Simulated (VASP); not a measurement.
# CmFeSi (P-6m2) in VASP: a series of runs

CmFeSi is run at these levels: PBEsol; tasks: single point.

Program: VASP 6.6.1. These are calculated values, not measurements. Logs are shortened: lines on timing, memory, paths and dates and some standing lists are left out, and cuts for length are marked.

## (1) The cell of the first run

Symmetry: P-6m2, No. 187, hexagonal system. The conventional cell has a = 4.012 Å, b = 4.012 Å, c = 3.779 Å, α = 90.00°, β = 90.00°, γ = 120.00°. Within 4.1 Å of Cm (site symmetry -6m2) lie 6 Fe at 2.99 Å and 6 Si at 2.99 Å and 8 Cm at 3.78 to 4.01 Å. Fe (site symmetry -6m2) has 3 Si at 2.32 Å and 6 Cm at 2.99 Å within 3.1 Å. Within 3.1 Å of Si (site symmetry -6m2) lie 3 Fe at 2.32 Å and 6 Cm at 2.99 Å.

## (2) Single point, PBEsol, collinear spin, ferrimagnetic start

INCAR reads:

```
PREC = Accurate ; ENCUT = 520
EDIFF = 1E-7 ; ISMEAR = 0
SIGMA = 0.05 ; LREAL = False
LASPH = True ; NELM = 150
ALGO = Normal ; ISIF = 2
LWAVE = False ; LCHARG = False
ISPIN = 2 ; MAGMOM = 7.24 -1.28 0
LORBIT = 11 ; LMAXMIX = 6
GGA = PS ; NBANDS = 26
```

KPOINTS reads:

```
Automatic mesh
0
Gamma
  10 10 8
```

POSCAR reads:

```
CmFeSi
1.0
    4.0121206026      0.0000000000      0.0000000000
   -2.0060603013      3.4745983649      0.0000000000
    0.0000000000      0.0000000000      3.7792862080
Cm Fe Si
1 1 1
Direct
    0.0000000000      0.0000000000      0.0000000000
    0.6666666667      0.3333333333      0.5000000000
    0.3333333333      0.6666666667      0.5000000000
```

Potentials or basis: VASP PAW PBE potentials, release 64 (Cm, Fe, Si).

Started as:

```bash
$ cat potpaw_PBE.64/Cm/POTCAR potpaw_PBE.64/Fe/POTCAR potpaw_PBE.64/Si/POTCAR > POTCAR
$ mpirun -np 1 vasp_std > vasp.out
```

OUTCAR:

```text
PREC = Accurate
   ENCUT = 520
   EDIFF = 1E-7
   ISMEAR = 0
   LREAL = False
   LASPH = True
   NELM = 150
   ISIF = 2
   ISPIN = 2
   LORBIT = 11
   GGA = PS

 ion  position               nearest neighbor table
   1  0.000  0.000  0.000-   2 2.99   3 2.99   2 2.99   3 2.99   2 2.99   2 2.99   3 2.99   3 2.99
                             2 2.99   2 2.99   3 2.99   3 2.99
   2  0.667  0.333  0.500-   3 2.32   3 2.32   3 2.32   1 2.99   1 2.99   1 2.99   1 2.99   1 2.99
                             1 2.99
   3  0.333  0.667  0.500-   2 2.32   2 2.32   2 2.32   1 2.99   1 2.99   1 2.99   1 2.99   1 2.99
                             1 2.99

  LATTYP: Found a hexagonal cell.
 ALAT       =     4.0121206026
 C/A-ratio  =     0.9419672493

  Lattice vectors:

 A1 = (   4.0121206026,   0.0000000000,   0.0000000000)
 A2 = (  -2.0060603013,   3.4745983649,   0.0000000000)
 A3 = (   0.0000000000,   0.0000000000,   3.7792862080)

Analysis of symmetry for initial positions (statically):
=====================================================================
 Subroutine PRICEL returns:
 Original cell was already a primitive cell.

 Routine SETGRP: Setting up the symmetry group for a
 hexagonal supercell.

 Subroutine GETGRP returns: Found 12 space group operations
 (whereof 12 operations were pure point group operations)
 out of a pool of 24 trial point group operations.

The static configuration has the point symmetry D_3h.

Analysis of symmetry for dynamics (positions and initial velocities):
=====================================================================
 Subroutine PRICEL returns:
 Original cell was already a primitive cell.

 Routine SETGRP: Setting up the symmetry group for a
 hexagonal supercell.

 Subroutine GETGRP returns: Found 12 space group operations
 (whereof 12 operations were pure point group operations)
 out of a pool of 24 trial point group operations.

The dynamic configuration has the point symmetry D_3h.

Analysis of structural, dynamic, and magnetic symmetry:
=====================================================================
 Subroutine PRICEL returns:
 Original cell was already a primitive cell.

 Routine SETGRP: Setting up the symmetry group for a
 hexagonal supercell.

 Subroutine GETGRP returns: Found 12 space group operations
 (whereof 12 operations were pure point group operations)
 out of a pool of 24 trial point group operations.

The overall configuration has the point symmetry D_3h.

 Subroutine INISYM returns: Found 12 space group operations
 (whereof 12 operations are pure point group operations),
 and found     1 'primitive' translations

----------------------------------------------------------------------------------------

                                     Primitive cell

  volume of cell :      52.6852

  direct lattice vectors                    reciprocal lattice vectors
     4.012120603  0.000000000  0.000000000     0.249244751  0.143901524  0.000000000
    -2.006060301  3.474598365  0.000000000     0.000000000  0.287803048  0.000000000
     0.000000000  0.000000000  3.779286208     0.000000000  0.000000000  0.264600230

  length of vectors
     4.012120603  4.012120603  3.779286208     0.287803048  0.287803048  0.264600230

  position of ions in fractional coordinates (direct lattice)
     0.000000000  0.000000000  0.000000000
     0.666666667  0.333333333  0.500000000
     0.333333333  0.666666667  0.500000000

  ion indices of the primitive-cell ions
   primitive index   ion index
                 1           1
                 2           2
                 3           3

----------------------------------------------------------------------------------------

 KPOINTS: Automatic mesh

Automatic generation of k-mesh.
 Grid dimensions read from file:
 generate k-points for:   10   10    8

 Generating k-lattice:

  Cartesian coordinates                     Fractional coordinates (reciprocal lattice)
     0.024924475  0.014390152  0.000000000     0.100000000  0.000000000  0.000000000
     0.000000000  0.028780305  0.000000000     0.000000000  0.100000000  0.000000000
     0.000000000  0.000000000  0.033075029     0.000000000  0.000000000  0.125000000

  Length of vectors
     0.028780305  0.028780305  0.033075029

  Shift w.r.t. Gamma in fractional coordinates (k-lattice)
     0.000000000  0.000000000  0.000000000

 Subroutine IBZKPT returns following result:
 ===========================================

 Found     70 irreducible k-points:

 Following reciprocal coordinates:
            Coordinates               Weight
  0.000000  0.000000  0.000000      1.000000
  0.100000 -0.000000  0.000000      6.000000
  0.200000 -0.000000  0.000000      6.000000
  0.300000 -0.000000  0.000000      6.000000
  0.400000  0.000000  0.000000      6.000000
  0.500000  0.000000  0.000000      3.000000
[... 16 lines left out ...]
  0.300000  0.100000  0.125000     24.000000
  0.400000  0.100000  0.125000     24.000000
 [... further k-points ...]
   k-points           NKPTS =     70   k-points in BZ     NKDIM =     70   number of bands    NBANDS=     26
   number of dos      NEDOS =    301   number of ions     NIONS =      3
   total plane-waves  NPLWV =  25200
   dimension x,y,z NGX =    30 NGY =   30 NGZ =   28
   dimension x,y,z NGXF=    60 NGYF=   60 NGZF=   56
   ions per type =               1   1   1
   NGX,Y,Z   is equivalent  to a cutoff of  12.43, 12.43, 12.32 a.u.
   NGXF,Y,Z  is equivalent  to a cutoff of  24.86, 24.86, 24.63 a.u.
 SYSTEM =  unknown system
   PREC   = accura    normal or accurate (medium, high low for compatibility)
   ISTART =      0    job   : 0-new  1-cont  2-samecut
   ICHARG =      2    charge: 1-file 2-atom 10-const
   ISPIN  =      2    spin polarized calculation?
   LNONCOLLINEAR =      F non collinear calculations
   LSORBIT =      F    spin-orbit coupling
   LASPH  =      T    aspherical Exc in radial PAW
   ENCUT  =  520.0 eV  38.22 Ry    6.18 a.u.   7.46  7.46  7.03*2*pi/ulx,y,z
   NELM   =    150;   NELMIN=  2; NELMDL= -5     # of ELM steps
   EDIFF  = 0.1E-06   stopping-criterion for ELM
   LREAL  =      F    real-space projection
   EDIFFG = 0.1E-05   stopping-criterion for IOM
   NSW    =      0    number of steps for IOM
   IBRION =     -1    ionic relax: 0-MD 1-quasi-New 2-CG
   NFREE  =      0    steps in history (QN), initial steepest desc. (CG)
   ISIF   =      2    stress and relaxation
   ISYM   =      2    0-nonsym 1-usesym 2-fastsym
   POTIM  = 0.5000    time-step for ionic-motion
   TEBEG  =    0.0;   TEEND  =   0.0 temperature during run
   PSTRESS=    0.0 pullay stress
   NELECT =      30.0000    total number of electrons
   NUPDOWN=      -1.0000    fix difference up-down
   EMIN   =  10.00;   EMAX   =-10.00  energy-range for DOS
[... 5 lines left out ...]
     AMIX     =   0.40;   BMIX     =  1.00
     AMIX_MAG =   1.60;   BMIX_MAG =  1.00
  volume/ion in A,a.u.               =      17.56       118.51
  Fermi-wavevector in a.u.,A,eV,Ry     =   1.356914  2.564196 25.051275  1.841217
  Thomas-Fermi vector in A             =   2.483877
   LORBIT       =     11    0 simple, 1 ext, 2 COOP (PROOUT), +10 PAW based schemes
   GGA     = PS    functional components
   LHFCALC =     F    Hartree Fock is set to
   AEXX    =    0.0000 exact exchange contribution
   IVDW    =     0    specifies the selected vdW correction
   LEPSILON=     F    determine dielectric tensor
   LRPA    =     F    only Hartree local field effects (RPA)
 spin polarized calculation
 Gauss-broadening in eV      SIGMA  =   0.05
  energy-cutoff  :      520.00
  volume of cell :       52.69
 maximum number of plane-waves:      1440
 NGX is ok and might be reduce to    30
   NGX = 15   NGY = 15   NGZ = 15

 number of electron      30.0000000 magnetization       5.9600000

 number of electron      30.0000000 magnetization      -5.7111467

 Free energy of the ion-electron system (eV)
  ---------------------------------------------------
  ext. energy  EPLUGINS =         0.00000000
  ---------------------------------------------------
  free energy    TOTEN  =       -33.98214067 eV

  energy without entropy =      -33.97915142  energy(sigma->0) =      -33.98064604

 E-fermi :   9.0502     XC(G=0): -11.9136

 val. band max:        9.0402708482   @ k =   0.4000   0.1000   0.5000
 cond. band min:       9.0566658117   @ k =   0.3000   0.1000   0.2500
 fundamental gap:      0.0163949634
 Fermi energy:         9.0501704276

 spin component 1

 k-point     1 :       0.0000    0.0000    0.0000
  band No.  band energies     occupation
      1     -38.7461      1.00000
      2      -9.4574      1.00000
      3      -9.4489      1.00000
      4      -9.4489      1.00000
      5      -0.6485      1.00000
      6       5.9619      1.00000
[... 18 lines left out ...]
     25      15.9057      0.00000
     26      15.9057      0.00000
[... 644 lines left out ...]
      4      -9.4829      1.00000
      5       1.5917      1.00000
      6       4.4180      1.00000
[... 18 lines left out ...]
     25      15.4814      0.00000
     26      17.3800      0.00000

 [... further k-points ...]

 spin component 2

 k-point     1 :       0.0000    0.0000    0.0000
  band No.  band energies     occupation
      1     -42.3050      1.00000
      2     -12.0547      1.00000
      3     -12.0547      1.00000
      4     -12.0385      1.00000
      5      -0.7913      1.00000
      6       6.0383      1.00000
[... 18 lines left out ...]
     25      15.6612      0.00000
     26      15.6612      0.00000
[... 644 lines left out ...]
      4     -12.0605      1.00000
      5       1.4314      1.00000
      6       4.2023      1.00000
[... 18 lines left out ...]
     25      14.6928      0.00000
     26      16.8431      0.00000

 [... further k-points ...]

------------------------ aborting loop because EDIFF is reached ----------------------------------------

  FORCE on cell =-STRESS in cart. coord.  units (eV):
  Direction    XX          YY          ZZ          XY          YZ          ZX
  --------------------------------------------------------------------------------------
  -------------------------------------------------------------------------------------
  Total       -0.0780838     -0.0780838     -0.1733465      0.0000000      0.0000000      0.0000000
  in kB       -2.3745605     -2.3745605     -5.2715380      0.0000000      0.0000000      0.0000000
  external PRESSURE =      -3.3402197 kB  Pullay stress =       0.0000000 kB

 VOLUME and BASIS-vectors are now :
 -----------------------------------------------------------------------------
  energy-cutoff  :      520.00
  volume of cell :       52.69
      direct lattice vectors                 reciprocal lattice vectors
     4.012120603  0.000000000  0.000000000     0.249244751  0.143901524  0.000000000
    -2.006060301  3.474598365  0.000000000     0.000000000  0.287803048  0.000000000
     0.000000000  0.000000000  3.779286208     0.000000000  0.000000000  0.264600230

 POSITION                                       TOTAL-FORCE (eV/Angst)
 -----------------------------------------------------------------------------------
      0.00000      0.00000      0.00000        -0.000000      0.000000      0.000000
      2.00606      1.15820      1.88964         0.000000      0.000000      0.000000
     -0.00000      2.31640      1.88964        -0.000000      0.000000      0.000000
 -----------------------------------------------------------------------------------
    total drift:                                0.000000     -0.000000      0.000000

  FREE ENERGIE OF THE ION-ELECTRON SYSTEM (eV)
  ---------------------------------------------------
  free  energy   TOTEN  =       -33.9821406698 eV

  energy  without entropy=      -33.9791514178  energy(sigma->0) =      -33.98064604

 total charge

# of ion       s       p       d       f       tot
--------------------------------------------------
    1        2.192   6.245   0.888   6.965  16.290
    2        0.515   0.451   6.416   0.000   7.382
    3        0.781   0.930   0.000   0.000   1.711
--------------------------------------------------
tot          3.487   7.626   7.304   6.965  25.383

 magnetization (x)

# of ion       s       p       d       f       tot
--------------------------------------------------
    1       -0.028   0.075  -0.188  -6.491  -6.633
    2        0.030   0.002   1.204   0.000   1.236
    3        0.011   0.006   0.000   0.000   0.017
--------------------------------------------------
tot          0.013   0.083   1.016  -6.491  -5.380
```

It took 4 min on 1 thread of Intel Xeon 6975P-C (Granite Rapids), shared host; peak memory 0.32 GiB.

What came out:

- Free energy: -33.9821 eV
- Pressure: -0.3 GPa
- Net moment: -5.71 μB per cell
- Site moments: Cm -6.63; Fe +1.24; Si +0.02 μB
- Valence electrons inside the program's atomic spheres: Cm 16.29; Fe 7.38; Si 1.71

Caveat: the magnetic or orbital state may not be the lowest; the PAW data sets were made with another functional, which shifts forces and pressure a little; spin-orbit coupling is left out, which moves the levels of the heavy elements. The state reached can hang on the start; a lower one may exist.

## (3) Single point, PBEsol, collinear spin, ferrimagnetic start

This run uses another cell than the first one, of 20.85 Å³/atom.

INCAR reads:

```
  ALGO = Normal
  EDIFF = 1E-6
  ENCUT = 520
  GGA = PS
  ISIF = 2
  ISMEAR = 0
  ISPIN = 2
  LASPH = T
  LCHARG = F
  LMAXMIX = 6
  LORBIT = 11
  LREAL = F
  LWAVE = F
  MAGMOM = 7.51 -1.66 0
  NBANDS = 26
  NELM = 150
  PREC = Accurate
  SIGMA = 0.05
```

KPOINTS reads:

```
k-points
0
Gamma
  6 6 4
```

POSCAR reads:

```
CmFeSi
1.0
    4.1898580919      0.0000000000      0.0000000000
   -2.0949290459      3.6285235458      0.0000000000
    0.0000000000      0.0000000000      4.1142212186
Cm Fe Si
1 1 1
Direct
    0.0000000000      0.0000000000      0.0000000000
    0.6666666667      0.3333333333      0.5000000000
    0.3333333333      0.6666666667      0.5000000000
```

Potentials or basis: VASP PAW PBE potentials, release 64 (Cm, Fe, Si).

Started as:

```bash
$ cat potpaw_PBE.64/Cm/POTCAR potpaw_PBE.64/Fe/POTCAR potpaw_PBE.64/Si/POTCAR > POTCAR
$ mpirun -np 1 vasp_std > vasp.out
```

It took 1.8 min on 1 thread of Intel Xeon 6975P-C (Granite Rapids), shared host; peak memory 0.27 GiB.

It converged, with:

```
Free energy                                           : -29.3625 eV
Pressure                                              : -19.0 GPa
Net moment                                            : 0.72 μB per cell
Site moments                                          : Cm +0.40; Fe +0.35; Si -0.01 μB
Valence electrons inside the program's atomic spheres : Cm 16.14; Fe 7.13; Si 1.62
```

Stress tensor (GPa, compression positive):
```
-19.70   0.00   0.00
  0.00 -19.70   0.00
  0.00   0.00 -17.71
```

Levels at points of the mesh, in eV from the Fermi level:
Spin up:
```tsv
k point	band 11	band 12	band 13	band 14	band 15	band 16	band 17	band 18	band 19	band 20
(0.00, 0.00, 0.00)	-0.98	-0.59	-0.59	-0.40	0.25	0.25	0.55	1.02	1.02	1.39
(0.50, 0.00, 0.00)	-1.06	-0.97	-0.65	-0.53	-0.09	0.07	0.30	0.43	0.84	1.15
(0.00, 0.00, 0.50)	-0.95	-0.73	-0.52	-0.52	-0.22	-0.22	0.47	0.56	2.69	2.69
(0.50, 0.00, 0.50)	-0.81	-0.71	-0.64	-0.63	-0.49	0.06	0.22	0.27	0.36	0.37
```
Spin down:
| k point | band 12 | band 13 | band 14 | band 15 | band 16 | band 17 |
| --- | --- | --- | --- | --- | --- | --- |
| (0.00, 0.00, 0.00) | -0.46 | 0.06 | 0.26 | 0.26 | 0.43 | 0.43 |
| (0.50, 0.00, 0.00) | -0.46 | -0.38 | -0.20 | -0.16 | -0.01 | 0.49 |
| (0.00, 0.00, 0.50) | -0.46 | -0.28 | -0.28 | 0.25 | 0.33 | 0.66 |
| (0.50, 0.00, 0.50) | -0.47 | -0.32 | -0.15 | 0.00 | 0.08 | 0.30 |

Caveat: the k points lie up to 0.38 Å⁻¹ apart; the magnetic or orbital state may not be the lowest; the PAW data sets were made with another functional, which shifts forces and pressure a little; spin-orbit coupling is left out, which moves the levels of the heavy elements. The state reached can hang on the start; a lower one may exist.
